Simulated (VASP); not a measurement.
# Na (P6/mmm) in VASP: notebook, part 2 of 2

VASP 6.6.1. The steps go on from the part before.

**3. Single point, BLYP (33.19 Å³/atom)**

This run uses another cell than the first one, of 33.19 Å³/atom.

INCAR reads:

```
AGGAC    = 1.0          
AGGAX    = 1.0          
ALDAC    = 0.0          
ALDAX    = 1.0          
ALGO     = Normal         # electronic algorithm
EDIFF    = 1E-6           # SCF threshold, eV
ENCUT    = 520            # plane-wave cutoff, eV
GGA      = B5             # functional
ISIF     = 2              # what is computed and relaxed
ISMEAR   = -1             # smearing method
LASPH    = True           # aspherical terms in the spheres
LCHARG   = False          # write CHGCAR
LREAL    = False          # projectors in reciprocal space
LWAVE    = False          # write WAVECAR
NBANDS   = 18             # bands
NELM     = 60             # most SCF steps
PREC     = Accurate       # precision mode
SIGMA    = 0.1            # smearing width, eV
```

KPOINTS reads:

```
k-points
0
Gamma
  7 7 10
```

POSCAR reads:

```
Na
1.0
    5.7841692629      0.0000000000      0.0000000000
   -2.8920846314      5.0092375215      0.0000000000
    0.0000000000      0.0000000000      3.4366277156
Na
3
Direct
    1.0000000000      0.0000000000      0.0000000000
    0.3333333333      0.6666666667      0.5000000000
    0.6666666667      0.3333333333      0.5000000000
```

Potentials or basis: VASP PAW PBE potentials, release 64 (Na_pv).

Run with:

```console
cat potpaw_PBE.64/Na_pv/POTCAR > POTCAR
mpirun -np 1 vasp_std > vasp.out
```

OUTCAR:

```text
EDIFF = 1E-6
   ENCUT = 520
   GGA = B5
   ISIF = 2
   ISMEAR = -1
   LASPH = True
   LREAL = False
   NELM = 60
   PREC = Accurate

 ion  position               nearest neighbor table
   1  0.000  0.000  0.000-
   2  0.333  0.667  0.500-
   3  0.667  0.333  0.500-

  LATTYP: Found a hexagonal cell.
 ALAT       =     5.7841692629
 C/A-ratio  =     0.5941436980

  Lattice vectors:

 A1 = (   5.7841692629,   0.0000000000,   0.0000000000)
 A2 = (  -2.8920846314,   5.0092375215,   0.0000000000)
 A3 = (   0.0000000000,   0.0000000000,   3.4366277156)

Analysis of symmetry for initial positions (statically):
=====================================================================
 Subroutine PRICEL returns:
 Original cell was already a primitive cell.

 Routine SETGRP: Setting up the symmetry group for a
 hexagonal supercell.

 Subroutine GETGRP returns: Found 24 space group operations
 (whereof 24 operations were pure point group operations)
 out of a pool of 24 trial point group operations.

The static configuration has the point symmetry D_6h.

Analysis of symmetry for dynamics (positions and initial velocities):
=====================================================================
 Subroutine PRICEL returns:
 Original cell was already a primitive cell.

 Routine SETGRP: Setting up the symmetry group for a
 hexagonal supercell.

 Subroutine GETGRP returns: Found 24 space group operations
 (whereof 24 operations were pure point group operations)
 out of a pool of 24 trial point group operations.

The dynamic configuration has the point symmetry D_6h.

 Subroutine INISYM returns: Found 24 space group operations
 (whereof 24 operations are pure point group operations),
 and found     1 'primitive' translations

----------------------------------------------------------------------------------------

                                     Primitive cell

  volume of cell :      99.5738

  direct lattice vectors                    reciprocal lattice vectors
     5.784169263  0.000000000  0.000000000     0.172885674  0.099815590  0.000000000
    -2.892084631  5.009237522  0.000000000     0.000000000  0.199631181  0.000000000
     0.000000000  0.000000000  3.436627716     0.000000000  0.000000000  0.290982929

  length of vectors
     5.784169263  5.784169263  3.436627716     0.199631181  0.199631181  0.290982929

  position of ions in fractional coordinates (direct lattice)
     0.000000000  0.000000000  0.000000000
     0.333333333  0.666666667  0.500000000
     0.666666667  0.333333333  0.500000000

  ion indices of the primitive-cell ions
   primitive index   ion index
                 1           1
                 2           2
                 3           3

----------------------------------------------------------------------------------------

 KPOINTS: k-points

Automatic generation of k-mesh.
 Grid dimensions read from file:
 generate k-points for:    7    7   10

 Generating k-lattice:

  Cartesian coordinates                     Fractional coordinates (reciprocal lattice)
     0.024697953  0.014259370  0.000000000     0.142857143  0.000000000  0.000000000
     0.000000000  0.028518740  0.000000000     0.000000000  0.142857143  0.000000000
     0.000000000  0.000000000  0.029098293     0.000000000  0.000000000  0.100000000

  Length of vectors
     0.028518740  0.028518740  0.029098293

  Shift w.r.t. Gamma in fractional coordinates (k-lattice)
     0.000000000  0.000000000  0.000000000

 Subroutine IBZKPT returns following result:
 ===========================================

 Found     48 irreducible k-points:

 Following reciprocal coordinates:
            Coordinates               Weight
  0.000000  0.000000  0.000000      1.000000
  0.142857 -0.000000  0.000000      6.000000
  0.285714  0.000000  0.000000      6.000000
  0.428571  0.000000  0.000000      6.000000
  0.142857  0.142857  0.000000      6.000000
  0.285714  0.142857  0.000000     12.000000
[... 16 lines left out ...]
  0.428571  0.142857  0.200000     12.000000
  0.285714  0.285714  0.200000     12.000000
 [... further k-points ...]
   k-points           NKPTS =     48   k-points in BZ     NKDIM =     48   number of bands    NBANDS=     18
   number of dos      NEDOS =    301   number of ions     NIONS =      3
   total plane-waves  NPLWV =  64512
   dimension x,y,z NGX =    48 NGY =   48 NGZ =   28
   dimension x,y,z NGXF=    96 NGYF=   96 NGZF=   56
   ions per type =               3
   NGX,Y,Z   is equivalent  to a cutoff of  13.80, 13.80, 13.54 a.u.
   NGXF,Y,Z  is equivalent  to a cutoff of  27.59, 27.59, 27.09 a.u.
 SYSTEM =  unknown system
   PREC   = accura    normal or accurate (medium, high low for compatibility)
   ISTART =      0    job   : 0-new  1-cont  2-samecut
   ICHARG =      2    charge: 1-file 2-atom 10-const
   ISPIN  =      1    spin polarized calculation?
   LNONCOLLINEAR =      F non collinear calculations
   LSORBIT =      F    spin-orbit coupling
   LASPH  =      T    aspherical Exc in radial PAW
   ENCUT  =  520.0 eV  38.22 Ry    6.18 a.u.  10.75 10.75  6.39*2*pi/ulx,y,z
   NELM   =     60;   NELMIN=  2; NELMDL= -5     # of ELM steps
   EDIFF  = 0.1E-05   stopping-criterion for ELM
   LREAL  =      F    real-space projection
   EDIFFG = 0.1E-04   stopping-criterion for IOM
   NSW    =      0    number of steps for IOM
   IBRION =     -1    ionic relax: 0-MD 1-quasi-New 2-CG
   NFREE  =      0    steps in history (QN), initial steepest desc. (CG)
   ISIF   =      2    stress and relaxation
   ISYM   =      2    0-nonsym 1-usesym 2-fastsym
   POTIM  = 0.5000    time-step for ionic-motion
   TEBEG  =    0.0;   TEEND  =   0.0 temperature during run
   PSTRESS=    0.0 pullay stress
   NELECT =      21.0000    total number of electrons
   NUPDOWN=      -1.0000    fix difference up-down
   EMIN   =  10.00;   EMAX   =-10.00  energy-range for DOS
   EFERMI =   0.00;   METHOD = LEGACY
   ISMEAR =    -1;   SIGMA  =   0.10  broadening in eV -4-tet -1-fermi 0-gaus
   EFERMI_NEDOS =   21; number of points for ismear=-14 and -15
   IALGO  =     38    algorithm
   IMIX   =      4    mixing-type and parameters
     AMIX     =   0.40;   BMIX     =  1.00
     AMIX_MAG =   1.60;   BMIX_MAG =  1.00
  volume/ion in A,a.u.               =      33.19       223.99
  Fermi-wavevector in a.u.,A,eV,Ry     =   0.974465  1.841472 12.919847  0.949582
  Thomas-Fermi vector in A             =   2.104927
   LORBIT       =      0    0 simple, 1 ext, 2 COOP (PROOUT), +10 PAW based schemes
   GGA     = B5    functional components
   LHFCALC =     F    Hartree Fock is set to
   AEXX    =    0.0000 exact exchange contribution
   IVDW    =     0    specifies the selected vdW correction
   LEPSILON=     F    determine dielectric tensor
   LRPA    =     F    only Hartree local field effects (RPA)
 non-spin polarized calculation
  energy-cutoff  :      520.00
  volume of cell :       99.57
 maximum number of plane-waves:      2725
 NGX is ok and might be reduce to    48

 number of electron      20.9999999 magnetization

 Free energy of the ion-electron system (eV)
  ---------------------------------------------------
  ext. energy  EPLUGINS =         0.00000000
  ---------------------------------------------------
  free energy    TOTEN  =        -2.74910585 eV

  energy without entropy =       -2.69693535  energy(sigma->0) =       -2.72302060

 E-fermi :   1.1070     XC(G=0):  -6.4282

 val. band max:        1.0922704833   @ k =   0.1429   0.1429   0.5000
 cond. band min:       1.1200914476   @ k =   0.2857   0.1429   0.1000
 fundamental gap:      0.0278209643
 Fermi energy:         1.1069847670

 k-point     1 :       0.0000    0.0000    0.0000
  band No.  band energies     occupation
      1     -24.2258      2.00000
      2     -24.2258      2.00000
      3     -24.1897      2.00000
      4     -24.1897      2.00000
      5     -24.1865      2.00000
      6     -24.1787      2.00000
[... 10 lines left out ...]
     17       9.9100      0.00000
     18      10.0565      0.00000
[... 463 lines left out ...]
 k-point    24 :       0.2857    0.2857    0.2000
  band No.  band energies     occupation
      1     -24.2290      2.00000
      2     -24.2105      2.00000
      3     -24.2021      2.00000
      4     -24.1980      2.00000
      5     -24.1965      2.00000
      6     -24.1820      2.00000
[... 10 lines left out ...]
     17       7.7081      0.00000
     18       7.8746      0.00000

 [... further k-points ...]

------------------------ aborting loop because EDIFF is reached ----------------------------------------

  FORCE on cell =-STRESS in cart. coord.  units (eV):
  Direction    XX          YY          ZZ          XY          YZ          ZX
  --------------------------------------------------------------------------------------
  -------------------------------------------------------------------------------------
  Total        0.6686835      0.6686835      0.7643519      0.0000000     -0.0000000      0.0000000
  in kB       10.7593517     10.7593517     12.2986898      0.0000000     -0.0000000      0.0000000
  external PRESSURE =      11.2724644 kB  Pullay stress =       0.0000000 kB

 VOLUME and BASIS-vectors are now :
 -----------------------------------------------------------------------------
  energy-cutoff  :      520.00
  volume of cell :       99.57
      direct lattice vectors                 reciprocal lattice vectors
     5.784169263  0.000000000  0.000000000     0.172885674  0.099815590  0.000000000
    -2.892084631  5.009237522  0.000000000     0.000000000  0.199631181  0.000000000
     0.000000000  0.000000000  3.436627716     0.000000000  0.000000000  0.290982929

 POSITION                                       TOTAL-FORCE (eV/Angst)
 -----------------------------------------------------------------------------------
      0.00000      0.00000      0.00000         0.000000      0.000000      0.000000
     -0.00000      3.33949      1.71831        -0.000000      0.000000      0.000000
      2.89208      1.66975      1.71831         0.000000      0.000000      0.000000
 -----------------------------------------------------------------------------------
    total drift:                               -0.000000      0.000000     -0.000000

  FREE ENERGIE OF THE ION-ELECTRON SYSTEM (eV)
  ---------------------------------------------------
  free  energy   TOTEN  =        -2.7491058503 eV

  energy  without entropy=       -2.6969353534  energy(sigma->0) =       -2.72302060
```

Run time: 47 s. Hardware: 1 thread of Intel Xeon 8481C, shared host; peak memory 0.25 GiB.

Results:

* Free energy: -2.7491 eV
* Pressure: 1.1 GPa
* Band gap on the k mesh: zero (an odd number of electrons rules out a gap without spin polarisation)

Stress tensor (GPa, compression positive):
```
1.08 0.00 0.00
0.00 1.08 0.00
0.00 0.00 1.23
```

Caveat: the PAW data sets were made with another functional, which shifts forces and pressure a little.

**4. Single point, BLYP (34.70 Å³/atom)**

This run uses another cell than the first one, of 34.70 Å³/atom.

INCAR reads:

```
PREC     = Accurate       # precision mode
ENCUT    = 520            # plane-wave cutoff, eV
EDIFF    = 1E-7           # SCF threshold, eV
ISMEAR   = -1             # smearing method
SIGMA    = 0.1            # smearing width, eV
LREAL    = F              # projectors in reciprocal space
LASPH    = T              # aspherical terms in the spheres
NELM     = 60             # most SCF steps
ALGO     = Normal         # electronic algorithm
ISIF     = 2              # what is computed and relaxed
LWAVE    = F              # write WAVECAR
LCHARG   = F              # write CHGCAR
GGA      = B5             # functional
ALDAX    = 1.0          
AGGAX    = 1.0          
AGGAC    = 1.0          
ALDAC    = 0.0          
NBANDS   = 18             # bands
```

KPOINTS reads:

```
regular mesh
0
Gamma
  7 7 10
```

POSCAR reads:

```
Na
1.0
    5.8705128771      0.0000000000      0.0000000000
   -2.9352564385      5.0840132848      0.0000000000
    0.0000000000      0.0000000000      3.4879282299
Na
3
Direct
    1.0000000000      0.0000000000      0.0000000000
    0.3333333333      0.6666666667      0.5000000000
    0.6666666667      0.3333333333      0.5000000000
```

Run with:

```console
cat potpaw_PBE.64/Na_pv/POTCAR > POTCAR
mpirun -np 1 vasp_std > vasp.out
```

Run time: 50 s. Hardware: 1 thread of Intel Xeon 8481C, shared host; peak memory 0.25 GiB.

The run converged. Its results:

```yaml
Free_energy: -2.7748 eV
Pressure: 0.7 GPa
Band_gap_on_the_k_mesh: zero (an odd number of electrons rules out a gap without spin polarisation)
```

Stress tensor (GPa, compression positive):
```
0.61 0.00 0.00
0.00 0.61 0.00
0.00 0.00 0.78
```

Levels at points of the mesh, in eV from the Fermi level:
```csv
k point,band 6,band 7,band 8,band 9,band 10,band 11,band 12,band 13,band 14,band 15
"(0.00, 0.00, 0.00)",-25.30,-25.24,-25.24,-25.23,-3.45,2.05,2.05,2.06,2.06,2.91
"(0.00, 0.00, 0.50)",-25.31,-25.27,-25.24,-25.24,-0.38,-0.29,4.65,4.65,4.89,4.89
```

Caveat: the PAW data sets were made with another functional, which shifts forces and pressure a little.

**5. Single point, BLYP (36.21 Å³/atom)**

This run uses another cell than the first one, of 36.21 Å³/atom.

INCAR reads:

```
SYSTEM = Na
AGGAC = 1.0
AGGAX = 1.0
ALDAC = 0.0
ALDAX = 1.0
ALGO = Normal
EDIFF = 1E-6
ENCUT = 520
GGA = B5
ISIF = 2
ISMEAR = -1
LASPH = .TRUE.
LCHARG = .TRUE.
LELF = .TRUE.
LREAL = .FALSE.
LVHAR = .TRUE.
LWAVE = .FALSE.
NBANDS = 18
NELM = 100
PREC = Accurate
SIGMA = 0.1
```

KPOINTS reads:

```
k-points
0
G
  7 7 10
  0 0 0
```

POSCAR reads:

```
Na
1.0
    5.9543886788      0.0000000000      0.0000000000
   -2.9771943394      5.1566518598      0.0000000000
    0.0000000000      0.0000000000      3.5377625089
Na
3
Direct
    1.0000000000      0.0000000000      0.0000000000
    0.3333333333      0.6666666667      0.5000000000
    0.6666666667      0.3333333333      0.5000000000
```

Run with:

```console
cat potpaw_PBE.64/Na_pv/POTCAR > POTCAR
mpirun -np 1 vasp_std > vasp.out
```

Wall time 44 s (1 thread of Intel Xeon 8481C, shared host); peak memory 0.26 GiB.

It converged, with:

```
Free energy            : -2.7888 eV
Pressure               : 0.3 GPa
Band gap on the k mesh : zero (an odd number of electrons rules out a gap without spin polarisation)
```

Stress tensor (GPa, compression positive):
```
0.24 0.00 0.00
0.00 0.24 0.00
0.00 0.00 0.42
```

Levels at points of the mesh, in eV from the Fermi level:
```tsv
k point	band 7	band 8	band 9	band 10	band 11	band 12	band 13	band 14
(0.00, 0.00, 0.00)	-25.27	-25.27	-25.26	-3.35	2.01	2.01	2.02	2.02
(0.00, 0.00, 0.50)	-25.29	-25.27	-25.27	-0.38	-0.27	4.57	4.57	4.75
```

Caveat: the PAW data sets were made with another functional, which shifts forces and pressure a little.

**6. The runs side by side**

```tsv
cell	k mesh	gap on the mesh (eV)	pressure (GPa)
a = 6.036, b = 6.036, c = 3.586 Å, angles 90.0, 90.0, 120.0°, 3 atoms	6 × 6 × 9	none	0.0
a = 5.784, b = 5.784, c = 3.437 Å, angles 90.0, 90.0, 120.0°, 3 atoms	7 × 7 × 10	none	1.1
a = 5.871, b = 5.871, c = 3.488 Å, angles 90.0, 90.0, 120.0°, 3 atoms	7 × 7 × 10	none	0.7
a = 5.954, b = 5.954, c = 3.538 Å, angles 90.0, 90.0, 120.0°, 3 atoms	7 × 7 × 10	none	0.3
```

Alike in all rows: task single point; level BLYP; potentials or basis VASP PAW PBE potentials, release 64 (Na_pv); no spin polarisation; cutoff (eV) 520; smearing fermi-dirac 0.1 eV.

Caveats: the PAW data sets were made with another functional, which shifts forces and pressure a little.

Total energies depend on the potentials used, so only differences within one code and one set of settings carry meaning.

The gap in the log of VASP goes by the Fermi energy; the results here count the filled bands.